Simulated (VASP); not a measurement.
# TaC in VASP: further runs

TaC is run at these levels: PBE; tasks: single point, relaxation of the atoms.

Program: VASP 6.6.1. These are calculated values, not measurements. Logs are shortened: lines on timing, memory, paths and dates and some standing lists are left out, and cuts for length are marked.

## (1) The cell of the first run

The cell holds a slab with vacuum, 8 atoms: a = 3.165 Å, b = 3.165 Å, c = 25.858 Å, α = 90.00°, β = 90.00°, γ = 90.00°.

## (2) Single point, PBE

Input file INCAR:

```
  PREC = Accurate
  ENCUT = 520
  EDIFF = 1E-6
  ISMEAR = 1
  SIGMA = 0.1
  LREAL = F
  LASPH = T
  NELM = 100
  ALGO = Normal
  ISIF = 2
  LWAVE = F
  LCHARG = F
  LDIPOL = T
  IDIPOL = 3
  DIPOL = 0.5 0.5 0.359
  GGA = PE
  NBANDS = 40
```

Input file KPOINTS:

```
Automatic mesh
0
Gamma
  10 10 1
```

Input file POSCAR:

```
TaC
1.0
    3.1646185137      0.0000000000      0.0000000000
    0.0000000000      3.1646185137      0.0000000000
    0.0000000000      0.0000000000     25.8578461265
Ta C
4 4
Direct
    0.0000000000      0.0000000000      0.2320378879
    0.5000000000      0.5000000000      0.3183039918
    0.0000000000      0.0000000000      0.3989420168
    0.5000000000      0.5000000000      0.4829870933
    0.5000000000      0.5000000000      0.2320378879
    0.0000000000      0.0000000000      0.3120871030
    0.5000000000      0.5000000000      0.4038715399
    0.0000000000      0.0000000000      0.4902084681
```

Potentials or basis: VASP PAW PBE potentials, release 64 (Ta_pv, C).

Started as:

```sh
$ cat potpaw_PBE.64/Ta_pv/POTCAR potpaw_PBE.64/C/POTCAR > POTCAR
$ mpirun -np 1 vasp_std > vasp.out
```

OUTCAR:

```text
PREC = Accurate
   ENCUT = 520
   EDIFF = 1E-6
   ISMEAR = 1
   LREAL = F
   LASPH = T
   NELM = 100
   ISIF = 2
   GGA = PE

 ion  position               nearest neighbor table
   1  0.000  0.000  0.232-   6 2.07   5 2.24   5 2.24   5 2.24   5 2.24   2 3.16   2 3.16   2 3.16
                             2 3.16
   2  0.500  0.500  0.318-   7 2.21   5 2.23   6 2.24   6 2.24   6 2.24   6 2.24   3 3.06   3 3.06
                             3 3.06   3 3.06   1 3.16   1 3.16   1 3.16   1 3.16
   3  0.000  0.000  0.399-   7 2.24   7 2.24   7 2.24   7 2.24   6 2.25   8 2.36   2 3.06   2 3.06
                             2 3.06   2 3.06   4 3.12   4 3.12   4 3.12   4 3.12
   4  0.500  0.500  0.483-   7 2.05   8 2.25   8 2.25   8 2.25   8 2.25   3 3.12   3 3.12   3 3.12
                             3 3.12
   5  0.500  0.500  0.232-   2 2.23   1 2.24   1 2.24   1 2.24   1 2.24
   6  0.000  0.000  0.312-   1 2.07   2 2.24   2 2.24   2 2.24   2 2.24   3 2.25
   7  0.500  0.500  0.404-   4 2.05   2 2.21   3 2.24   3 2.24   3 2.24   3 2.24
   8  0.000  0.000  0.490-   4 2.25   4 2.25   4 2.25   4 2.25   3 2.36

  LATTYP: Found a simple tetragonal cell.
 ALAT       =     3.1646185137
 C/A-ratio  =     8.1709204489

  Lattice vectors:

 A1 = (   3.1646185137,   0.0000000000,   0.0000000000)
 A2 = (   0.0000000000,   3.1646185137,   0.0000000000)
 A3 = (   0.0000000000,   0.0000000000,  25.8578461265)

Analysis of symmetry for initial positions (statically):
=====================================================================
 Subroutine PRICEL returns:
 Original cell was already a primitive cell.

 Routine SETGRP: Setting up the symmetry group for a
 simple tetragonal supercell.

 Subroutine GETGRP returns: Found  8 space group operations
 (whereof  8 operations were pure point group operations)
 out of a pool of 16 trial point group operations.

The static configuration has the point symmetry C_4v.

Analysis of symmetry for dynamics (positions and initial velocities):
=====================================================================
 Subroutine PRICEL returns:
 Original cell was already a primitive cell.

 Routine SETGRP: Setting up the symmetry group for a
 simple tetragonal supercell.

 Subroutine GETGRP returns: Found  8 space group operations
 (whereof  8 operations were pure point group operations)
 out of a pool of 16 trial point group operations.

The dynamic configuration has the point symmetry C_4v.

 Subroutine INISYM returns: Found  8 space group operations
 (whereof  8 operations are pure point group operations),
 and found     1 'primitive' translations

----------------------------------------------------------------------------------------

                                     Primitive cell

  volume of cell :     258.9614

  direct lattice vectors                    reciprocal lattice vectors
     3.164618514  0.000000000  0.000000000     0.315993854  0.000000000  0.000000000
     0.000000000  3.164618514  0.000000000     0.000000000  0.315993854  0.000000000
     0.000000000  0.000000000 25.857846127     0.000000000  0.000000000  0.038672981

  length of vectors
     3.164618514  3.164618514 25.857846127     0.315993854  0.315993854  0.038672981

  position of ions in fractional coordinates (direct lattice)
     0.000000000  0.000000000  0.232037888
     0.500000000  0.500000000  0.318303992
     0.000000000  0.000000000  0.398942017
     0.500000000  0.500000000  0.482987093
     0.500000000  0.500000000  0.232037888
     0.000000000  0.000000000  0.312087103
     0.500000000  0.500000000  0.403871540
     0.000000000  0.000000000  0.490208468

  ion indices of the primitive-cell ions
   primitive index   ion index
                 1           1
                 2           2
                 3           3
                 4           4
                 5           5
                 6           6
                 7           7
                 8           8

----------------------------------------------------------------------------------------

 KPOINTS: Automatic mesh

Automatic generation of k-mesh.
 Grid dimensions read from file:
 generate k-points for:   10   10    1

 Generating k-lattice:

  Cartesian coordinates                     Fractional coordinates (reciprocal lattice)
     0.031599385  0.000000000  0.000000000     0.100000000  0.000000000  0.000000000
     0.000000000  0.031599385  0.000000000     0.000000000  0.100000000  0.000000000
     0.000000000  0.000000000  0.038672981     0.000000000  0.000000000  1.000000000

  Length of vectors
     0.031599385  0.031599385  0.038672981

  Shift w.r.t. Gamma in fractional coordinates (k-lattice)
     0.000000000  0.000000000  0.000000000

 Subroutine IBZKPT returns following result:
 ===========================================

 Found     21 irreducible k-points:

 Following reciprocal coordinates:
            Coordinates               Weight
  0.000000  0.000000  0.000000      1.000000
  0.100000  0.000000  0.000000      4.000000
  0.200000  0.000000  0.000000      4.000000
  0.300000  0.000000  0.000000      4.000000
  0.400000  0.000000  0.000000      4.000000
  0.500000  0.000000  0.000000      2.000000
[... 13 lines left out ...]
  0.500000  0.400000  0.000000      4.000000
  0.500000  0.500000  0.000000      1.000000
   k-points           NKPTS =     21   k-points in BZ     NKDIM =     21   number of bands    NBANDS=     40
   number of dos      NEDOS =    301   number of ions     NIONS =      8
   total plane-waves  NPLWV = 110592
   dimension x,y,z NGX =    24 NGY =   24 NGZ =  192
   dimension x,y,z NGXF=    48 NGYF=   48 NGZF=  384
   ions per type =               4   4
   NGX,Y,Z   is equivalent  to a cutoff of  12.61, 12.61, 12.34 a.u.
   NGXF,Y,Z  is equivalent  to a cutoff of  25.22, 25.22, 24.69 a.u.
 SYSTEM =  unknown system
   PREC   = accura    normal or accurate (medium, high low for compatibility)
   ISTART =      0    job   : 0-new  1-cont  2-samecut
   ICHARG =      2    charge: 1-file 2-atom 10-const
   ISPIN  =      1    spin polarized calculation?
   LNONCOLLINEAR =      F non collinear calculations
   LSORBIT =      F    spin-orbit coupling
   LASPH  =      T    aspherical Exc in radial PAW
   ENCUT  =  520.0 eV  38.22 Ry    6.18 a.u.   5.88  5.88 48.08*2*pi/ulx,y,z
   NELM   =    100;   NELMIN=  2; NELMDL= -5     # of ELM steps
   EDIFF  = 0.1E-05   stopping-criterion for ELM
   LREAL  =      F    real-space projection
   EDIFFG = 0.1E-04   stopping-criterion for IOM
   NSW    =      0    number of steps for IOM
   IBRION =     -1    ionic relax: 0-MD 1-quasi-New 2-CG
   NFREE  =      0    steps in history (QN), initial steepest desc. (CG)
   ISIF   =      2    stress and relaxation
   ISYM   =      2    0-nonsym 1-usesym 2-fastsym
   POTIM  = 0.5000    time-step for ionic-motion
   TEBEG  =    0.0;   TEEND  =   0.0 temperature during run
   PSTRESS=    0.0 pullay stress
   NELECT =      60.0000    total number of electrons
   NUPDOWN=      -1.0000    fix difference up-down
   EMIN   =  10.00;   EMAX   =-10.00  energy-range for DOS
   EFERMI =   0.00;   METHOD = LEGACY
   ISMEAR =     1;   SIGMA  =   0.10  broadening in eV -4-tet -1-fermi 0-gaus
   EFERMI_NEDOS =   21; number of points for ismear=-14 and -15
   IALGO  =     38    algorithm
   IMIX   =      4    mixing-type and parameters
     AMIX     =   0.40;   BMIX     =  1.00
     AMIX_MAG =   1.60;   BMIX_MAG =  1.00
  volume/ion in A,a.u.               =      32.37       218.44
  Fermi-wavevector in a.u.,A,eV,Ry     =   1.005496  1.900111 13.755784  1.011022
  Thomas-Fermi vector in A             =   2.138179
   LORBIT       =      0    0 simple, 1 ext, 2 COOP (PROOUT), +10 PAW based schemes
   GGA     = PE    functional components
   LHFCALC =     F    Hartree Fock is set to
   AEXX    =    0.0000 exact exchange contribution
   IVDW    =     0    specifies the selected vdW correction
   LEPSILON=     F    determine dielectric tensor
   LRPA    =     F    only Hartree local field effects (RPA)
 non-spin polarized calculation
 Methfessel and Paxton  Order N= 1 SIGMA  =   0.10
  energy-cutoff  :      520.00
  volume of cell :      258.96
 maximum number of plane-waves:      7036
 NGX is ok and might be reduce to    24
   NGX = 11   NGY = 11   NGZ = 97

 dipolmoment           0.000000      0.000000     -0.493699 electrons x Angstroem

 number of electron      59.9999990 magnetization

 dipolmoment           0.000000      0.000000      0.021756 electrons x Angstroem

 Free energy of the ion-electron system (eV)
  ---------------------------------------------------
  ext. energy  EPLUGINS =         0.00000000
  ---------------------------------------------------
  free energy    TOTEN  =       -86.70874956 eV

  energy without entropy =      -86.70712315  energy(sigma->0) =      -86.70820743

 E-fermi :   0.7253     XC(G=0):  -5.2585

 val. band max:        0.6943104625   @ k =   0.5000   0.1000   0.0000
 cond. band min:       0.7332113610   @ k =   0.3000   0.0000   0.0000
 fundamental gap:      0.0389008986
 Fermi energy:         0.7252791365

 k-point     1 :       0.0000    0.0000    0.0000
  band No.  band energies     occupation
      1     -35.0491      2.00000
      2     -34.9058      2.00000
      3     -34.6847      2.00000
      4     -34.6560      2.00000
      5     -34.6560      2.00000
      6     -34.5433      2.00000
[... 32 lines left out ...]
     39       2.8781      0.00000
     40       2.8782      0.00000

 k-point     2 :       0.1000    0.0000    0.0000
  band No.  band energies     occupation
      1     -35.0420      2.00000
      2     -34.9098      2.00000
      3     -34.7300      2.00000
      4     -34.6723      2.00000
      5     -34.6459      2.00000
      6     -34.5503      2.00000
[... 806 lines left out ...]
     39       4.7445      0.00000
     40       4.7975      0.00000

 k-point    21 :       0.5000    0.5000    0.0000
  band No.  band energies     occupation
      1     -35.0232      2.00000
      2     -35.0232      2.00000
      3     -34.9011      2.00000
      4     -34.8532      2.00000
      5     -34.8532      2.00000
      6     -34.7192      2.00000
[... 32 lines left out ...]
     39       4.8386      0.00000
     40       4.8386      0.00000

------------------------ aborting loop because EDIFF is reached ----------------------------------------

 vacuum level on the upper side and lower side of the slab       (xc-potential included)         0.054        -0.332

  FORCE on cell =-STRESS in cart. coord.  units (eV):
  Direction    XX          YY          ZZ          XY          YZ          ZX
  --------------------------------------------------------------------------------------
  -------------------------------------------------------------------------------------
  Total       -3.4024952     -3.4024952      0.2914914      0.0000000      0.0000000      0.0000000
  in kB      -21.0510145    -21.0510145      1.8034383      0.0000000      0.0000000      0.0000000
  external PRESSURE =     -13.4328635 kB  Pullay stress =       0.0000000 kB

 VOLUME and BASIS-vectors are now :
 -----------------------------------------------------------------------------
  energy-cutoff  :      520.00
  volume of cell :      258.96
      direct lattice vectors                 reciprocal lattice vectors
     3.164618514  0.000000000  0.000000000     0.315993854  0.000000000  0.000000000
     0.000000000  3.164618514  0.000000000     0.000000000  0.315993854  0.000000000
     0.000000000  0.000000000 25.857846127     0.000000000  0.000000000  0.038672981

 POSITION                                       TOTAL-FORCE (eV/Angst)
 -----------------------------------------------------------------------------------
      0.00000      0.00000      6.00000        -0.000000      0.000000      1.776360
      1.58231      1.58231      8.23066        -0.000000      0.000000      0.005123
      0.00000      0.00000     10.31578        -0.000000     -0.000000     -0.002285
      1.58231      1.58231     12.48901         0.000000      0.000000      0.031987
      1.58231      1.58231      6.00000        -0.000000      0.000000     -1.834542
      0.00000      0.00000      8.06990        -0.000000     -0.000000      0.009700
      1.58231      1.58231     10.44325        -0.000000     -0.000000     -0.003592
      0.00000      0.00000     12.67574        -0.000000     -0.000000      0.017248
 -----------------------------------------------------------------------------------
    total drift:                                0.000000     -0.000000      0.000125

  FREE ENERGIE OF THE ION-ELECTRON SYSTEM (eV)
  ---------------------------------------------------
  free  energy   TOTEN  =       -86.7087495632 eV

  energy  without entropy=      -86.7071231531  energy(sigma->0) =      -86.70820743

 vacuum level on the upper side and lower side of the slab         4.137         3.749
```

Wall time 3.3 min (1 thread of Intel Xeon 6975P-C (Granite Rapids), shared host); peak memory 0.44 GiB.

Results:

```
Free energy            : -86.7087 eV
Largest force          : 1.835 eV/Å
Band gap on the k mesh : zero (bands 30 and 31 overlap by 1.91 eV)
```

Forces in eV/Å, atoms in the order of the input:
```
Ta   0.000  0.000  1.776
Ta   0.000  0.000  0.005
Ta   0.000  0.000 -0.002
Ta   0.000  0.000  0.032
C    0.000  0.000 -1.835
C    0.000  0.000  0.010
C    0.000  0.000 -0.004
C    0.000  0.000  0.017
```

Caveat: spin-orbit coupling is left out, which moves the levels of the heavy elements.

(Continued in part 2 of 2.)
